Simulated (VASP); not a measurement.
# Si2P (Pa-3) in VASP: a series of runs

The runs below take Si2P through relaxation of cell and atoms, single point, with PBE.

Program: VASP 6.6.1. These are calculated values, not measurements. Logs are shortened: lines on timing, memory, paths and dates and some standing lists are left out, and cuts for length are marked.

## (1) The cell of the first run

Symmetry: Pa-3, No. 205, cubic system. Conventional cell: a = 5.770 Å, b = 5.770 Å, c = 5.770 Å, α = 90.00°, β = 90.00°, γ = 90.00°. Within 3.0 Å of Si (site symmetry 3) lie 1 Si at 2.30 Å and 3 P at 2.41 Å. Within 3.2 Å of P (site symmetry -3) lie 6 Si at 2.41 Å.

## (2) Relaxation of cell and atoms, PBE

The input, INCAR:

```
SYSTEM = Si2P
PREC = Accurate
ENCUT = 500
EDIFF = 1E-7
ISMEAR = 0
SIGMA = 0.2
LREAL = .FALSE.
LASPH = .TRUE.
NELM = 120
ALGO = Normal
ISIF = 3
LWAVE = .FALSE.
LCHARG = .FALSE.
GGA = PE
IBRION = 2
NSW = 36
EDIFFG = -0.08
GGA_COMPAT = .FALSE.
NELMIN = 4
```

The input, KPOINTS:

```
regular mesh
0
G
  3 3 3
  0 0 0
```

The input, POSCAR:

```
Si2P
1.0
    5.7700000000      0.0000000000      0.0000000000
    0.0000000000      5.7700000000      0.0000000000
    0.0000000000      0.0000000000      5.7700000000
Si P
8 4
Direct
    0.6150000000      0.6150000000      0.6150000000
    0.3850000000      0.3850000000      0.3850000000
    0.6150000000      0.8850000000      0.1150000000
    0.3850000000      0.1150000000      0.8850000000
    0.8850000000      0.1150000000      0.6150000000
    0.1150000000      0.8850000000      0.3850000000
    0.1150000000      0.6150000000      0.8850000000
    0.8850000000      0.3850000000      0.1150000000
    0.5000000000      0.0000000000      0.5000000000
    0.0000000000      0.0000000000      0.0000000000
    0.5000000000      0.5000000000      0.0000000000
    0.0000000000      0.5000000000      0.5000000000
```

Potentials or basis: VASP PAW PBE potentials, release 64 (Si, P).

Command:

```sh
$ cat potpaw_PBE.64/Si/POTCAR potpaw_PBE.64/P/POTCAR > POTCAR
$ mpirun -np 1 vasp_std > vasp.out
```

OUTCAR:

```text
SYSTEM = Si2P
   PREC = Accurate
   ENCUT = 500
   EDIFF = 1E-7
   ISMEAR = 0
   LREAL = .FALSE.
   LASPH = .TRUE.
   NELM = 120
   ISIF = 3
   GGA = PE
   IBRION = 2
   NSW = 36
   EDIFFG = -0.08
   NELMIN = 4

 ion  position               nearest neighbor table
   1  0.615  0.615  0.615-   2 2.30  11 2.41   9 2.41  12 2.41
   2  0.385  0.385  0.385-   1 2.30  11 2.41   9 2.41  12 2.41
   3  0.615  0.885  0.115-   4 2.30   9 2.41  10 2.41  11 2.41
   4  0.385  0.115  0.885-   3 2.30   9 2.41  10 2.41  11 2.41
   5  0.885  0.115  0.615-   6 2.30  10 2.41   9 2.41  12 2.41
   6  0.115  0.885  0.385-   5 2.30  10 2.41   9 2.41  12 2.41
   7  0.115  0.615  0.885-   8 2.30  12 2.41  11 2.41  10 2.41
   8  0.885  0.385  0.115-   7 2.30  12 2.41  11 2.41  10 2.41
   9  0.500  0.000  0.500-   3 2.41   4 2.41   1 2.41   2 2.41   5 2.41   6 2.41
  10  0.000  0.000  0.000-   5 2.41   6 2.41   3 2.41   4 2.41   7 2.41   8 2.41
  11  0.500  0.500  0.000-   1 2.41   2 2.41   3 2.41   4 2.41   7 2.41   8 2.41
  12  0.000  0.500  0.500-   7 2.41   8 2.41   5 2.41   6 2.41   1 2.41   2 2.41

  LATTYP: Found a simple cubic cell.
 ALAT       =     5.7700000000

  Lattice vectors:

 A1 = (   5.7700000000,   0.0000000000,   0.0000000000)
 A2 = (   0.0000000000,   5.7700000000,   0.0000000000)
 A3 = (   0.0000000000,   0.0000000000,   5.7700000000)

Analysis of symmetry for initial positions (statically):
=====================================================================
 Subroutine PRICEL returns:
 Original cell was already a primitive cell.

 Routine SETGRP: Setting up the symmetry group for a
 simple cubic supercell.

 Subroutine GETGRP returns: Found 24 space group operations
 (whereof  6 operations were pure point group operations)
 out of a pool of 48 trial point group operations.

The static configuration has the point symmetry S_6 .
 The point group associated with its full space group is T_h .

Analysis of symmetry for dynamics (positions and initial velocities):
=====================================================================
 Subroutine PRICEL returns:
 Original cell was already a primitive cell.

 Routine SETGRP: Setting up the symmetry group for a
 simple cubic supercell.

 Subroutine GETGRP returns: Found 24 space group operations
 (whereof  6 operations were pure point group operations)
 out of a pool of 48 trial point group operations.

The dynamic configuration has the point symmetry S_6 .
 The point group associated with its full space group is T_h .

 Subroutine INISYM returns: Found 24 space group operations
 (whereof  6 operations are pure point group operations),
 and found     1 'primitive' translations

----------------------------------------------------------------------------------------

[... 87 lines left out ...]
   LSORBIT =      F    spin-orbit coupling
   LASPH  =      T    aspherical Exc in radial PAW
   ENCUT  =  500.0 eV  36.75 Ry    6.06 a.u.  10.52 10.52 10.52*2*pi/ulx,y,z
   NELM   =    120;   NELMIN=  4; NELMDL= -5     # of ELM steps
   EDIFF  = 0.1E-06   stopping-criterion for ELM
   LREAL  =      F    real-space projection
   EDIFFG = -.8E-01   stopping-criterion for IOM
   NSW    =     36    number of steps for IOM
   IBRION =      2    ionic relax: 0-MD 1-quasi-New 2-CG
   NFREE  =      1    steps in history (QN), initial steepest desc. (CG)
   ISIF   =      3    stress and relaxation
   ISYM   =      2    0-nonsym 1-usesym 2-fastsym
   POTIM  = 0.5000    time-step for ionic-motion
   TEBEG  =    0.0;   TEEND  =   0.0 temperature during run
   PSTRESS=    0.0 pullay stress
   NELECT =      52.0000    total number of electrons
   NUPDOWN=      -1.0000    fix difference up-down
   EMIN   =  10.00;   EMAX   =-10.00  energy-range for DOS
   EFERMI =   0.00;   METHOD = LEGACY
   ISMEAR =     0;   SIGMA  =   0.20  broadening in eV -4-tet -1-fermi 0-gaus
   EFERMI_NEDOS =   21; number of points for ismear=-14 and -15
   IALGO  =     38    algorithm
   IMIX   =      4    mixing-type and parameters
     AMIX     =   0.40;   BMIX     =  1.00
     AMIX_MAG =   1.60;   BMIX_MAG =  1.00
  volume/ion in A,a.u.               =      16.01       108.03
  Fermi-wavevector in a.u.,A,eV,Ry     =   1.059010  2.001239 15.258969  1.121503
  Thomas-Fermi vector in A             =   2.194340
   LORBIT       =      0    0 simple, 1 ext, 2 COOP (PROOUT), +10 PAW based schemes
   GGA     = PE    functional components
   LHFCALC =     F    Hartree Fock is set to
   AEXX    =    0.0000 exact exchange contribution
   IVDW    =     0    specifies the selected vdW correction
   LEPSILON=     F    determine dielectric tensor
   LRPA    =     F    only Hartree local field effects (RPA)
 conjugate gradient relaxation of ions
 non-spin polarized calculation
 Gauss-broadening in eV      SIGMA  =   0.20
  energy-cutoff  :      500.00
  volume of cell :      192.10
 maximum number of plane-waves:      4945
 NGX is ok and might be reduce to    42

--------------------------------------- Ionic step        1  -------------------------------------------

 number of electron      52.0000005 magnetization

 Free energy of the ion-electron system (eV)
  ---------------------------------------------------
  ext. energy  EPLUGINS =         0.00000000
  ---------------------------------------------------
  free energy    TOTEN  =       -60.13397309 eV

  energy without entropy =      -59.99843904  energy(sigma->0) =      -60.06620607

------------------------ aborting loop because EDIFF is reached ----------------------------------------

  FORCE on cell =-STRESS in cart. coord.  units (eV):
  Direction    XX          YY          ZZ          XY          YZ          ZX
  --------------------------------------------------------------------------------------
  -------------------------------------------------------------------------------------
  Total        6.4965932      6.4965932      6.4965932     -0.0000000      0.0000000      0.0000000
  in kB       54.1837193     54.1837193     54.1837193     -0.0000000      0.0000000      0.0000000
  external PRESSURE =      54.1837193 kB  Pullay stress =       0.0000000 kB
[... 171 lines left out ...]
--------------------------------------- Ionic step        5  -------------------------------------------

 number of electron      52.0000004 magnetization

 Free energy of the ion-electron system (eV)
  ---------------------------------------------------
  ext. energy  EPLUGINS =         0.00000000
  ---------------------------------------------------
  free energy    TOTEN  =       -60.45723249 eV

  energy without entropy =      -60.32984773  energy(sigma->0) =      -60.39354011

 E-fermi :   8.2190     XC(G=0): -10.5017

 val. band max:        8.1767564332   @ k =   0.3333   0.3333   0.3333
 cond. band min:       8.3025888341   @ k =   0.0000   0.0000   0.0000
 fundamental gap:      0.1258324009
 Fermi energy:         8.2190355703

 k-point     1 :       0.0000    0.0000    0.0000
  band No.  band energies     occupation
      1      -6.2865      2.00000
      2      -3.8184      2.00000
      3      -3.8184      2.00000
      4      -3.8184      2.00000
      5      -0.8056      2.00000
      6      -0.8056      2.00000
[... 172 lines left out ...]
  FREE ENERGIE OF THE ION-ELECTRON SYSTEM (eV)
  ---------------------------------------------------
  free  energy   TOTEN  =       -60.4572324908 eV

  energy  without entropy=      -60.3298477276  energy(sigma->0) =      -60.39354011

 reached required accuracy - stopping structural energy minimisation
```

Wall time 1.8 min (1 thread of Intel Xeon (Emerald Rapids), shared host); peak memory 0.26 GiB.

What came out:

* Free energy: -60.4572 eV
* Relaxed volume: 16.73 Å³/atom
* Relaxed cell: a = 5.855 Å, b = 5.855 Å, c = 5.855 Å, α = 90.00°, β = 90.00°, γ = 90.00°
* Space group after relaxing (to 0.1 Å): Pa-3 (No. 205)
* Energy gained by relaxing: 26.9 meV/atom
* Ionic steps: 5
* Pressure after relaxing: 0.2 GPa
* Largest force after relaxing: 0.023 eV/Å
* Band gap on the k mesh: zero (bands 26 and 27 overlap by 0.17 eV)

Forces in eV/Å, atoms in the order of the input:
```
Si   0.013  0.013  0.013
Si  -0.013 -0.013 -0.013
Si   0.013 -0.013  0.013
Si  -0.013  0.013 -0.013
Si  -0.013  0.013  0.013
Si   0.013 -0.013 -0.013
Si   0.013  0.013 -0.013
Si  -0.013 -0.013  0.013
P    0.000  0.000  0.000
P    0.000  0.000  0.000
P    0.000  0.000  0.000
P    0.000  0.000  0.000
```

Step by step:
```
step  energy change (eV)  largest force (eV/Å)  pressure (GPa)  volume (Å³)
   1              0.0000                0.9370            5.42       192.10
   2             -0.2739                0.0313           -2.35       207.55
   3             -0.3020                0.2007           -0.75       203.62
   4             -0.3197                0.0943           -0.21       201.92
   5             -0.3233                0.0233            0.18       200.74
```

Final structure:
```cif
data_structure
_symmetry_space_group_name_H-M 'P 1'
_symmetry_Int_Tables_number 1
_cell_length_a 5.8552
_cell_length_b 5.8552
_cell_length_c 5.8552
_cell_angle_alpha 90.000
_cell_angle_beta 90.000
_cell_angle_gamma 90.000
_cell_volume 200.74
loop_
_atom_site_label
_atom_site_type_symbol
_atom_site_fract_x
_atom_site_fract_y
_atom_site_fract_z
_atom_site_occupancy
Si1 Si 0.62019 0.62019 0.62019 1
Si2 Si 0.37981 0.37981 0.37981 1
Si3 Si 0.62019 0.87981 0.12019 1
Si4 Si 0.37981 0.12019 0.87981 1
Si5 Si 0.87981 0.12019 0.62019 1
Si6 Si 0.12019 0.87981 0.37981 1
Si7 Si 0.12019 0.62019 0.87981 1
Si8 Si 0.87981 0.37981 0.12019 1
P1 P 0.50000 0.00000 0.50000 1
P2 P 0.00000 0.00000 0.00000 1
P3 P 0.50000 0.50000 0.00000 1
P4 P 0.00000 0.50000 0.50000 1
```

Caveat: the k points lie up to 0.36 Å⁻¹ apart in the final cell.

## (3) Single point, PBE

This run uses another cell than the first one, of 16.75 Å³/atom.

The input, INCAR:

```
  PREC = Accurate
  ENCUT = 500
  EDIFF = 1E-6
  ISMEAR = 0
  SIGMA = 0.2
  LREAL = F
  LASPH = T
  NELM = 120
  ALGO = Normal
  ISIF = 2
  LWAVE = F
  LCHARG = F
  GGA = PE
  NBANDS = 38
  GGA_COMPAT = F
```

The input, KPOINTS:

```
Automatic mesh
0
Gamma
  3 3 3
```

The input, POSCAR:

```
Si2P
1.0
    5.8580149309      0.0000000000      0.0000000000
    0.0000000000      5.8580149309      0.0000000000
    0.0000000000      0.0000000000      5.8580149309
Si P
8 4
Direct
    0.6195477156      0.6195477156      0.6195477156
    0.3804522844      0.3804522844      0.3804522844
    0.6195477156      0.8804522844      0.1195477156
    0.3804522844      0.1195477156      0.8804522844
    0.8804522844      0.1195477156      0.6195477156
    0.1195477156      0.8804522844      0.3804522844
    0.1195477156      0.6195477156      0.8804522844
    0.8804522844      0.3804522844      0.1195477156
    0.5000000000      0.0000000000      0.5000000000
    0.0000000000      0.0000000000      0.0000000000
    0.5000000000      0.5000000000      0.0000000000
    0.0000000000      0.5000000000      0.5000000000
```

Potentials or basis: VASP PAW PBE potentials, release 64 (Si, P).

Command:

```sh
$ cat potpaw_PBE.64/Si/POTCAR potpaw_PBE.64/P/POTCAR > POTCAR
$ mpirun -np 1 vasp_std > vasp.out
```

Run time: 22 s. Hardware: 1 thread of Intel Xeon 8481C, shared host; peak memory 0.31 GiB.

Results (log left out):

* Free energy: -60.4559 eV
* Pressure: 0.2 GPa
* Largest force: 0.094 eV/Å
* Band gap on the k mesh: zero (bands 26 and 27 overlap by 0.18 eV)

Forces on the atoms (eV/Å):
```
Si   0.055  0.055  0.055
Si  -0.055 -0.055 -0.055
Si   0.055 -0.055  0.055
Si  -0.055  0.055 -0.055
Si  -0.055  0.055  0.055
Si   0.055 -0.055 -0.055
Si   0.055  0.055 -0.055
Si  -0.055 -0.055  0.055
P    0.000  0.000  0.000
P    0.000  0.000  0.000
P    0.000  0.000  0.000
P    0.000  0.000  0.000
```

Levels at points of the mesh, in eV from the Fermi level:
| k point | band 23 | band 24 | band 25 | band 26 | band 27 | band 28 |
| --- | --- | --- | --- | --- | --- | --- |
| (0.00, 0.00, 0.00) | -3.22 | 0.10 | 0.10 | 0.10 | 1.64 | 1.72 |

The gap in the log of VASP goes by the Fermi energy; the results here count the filled bands.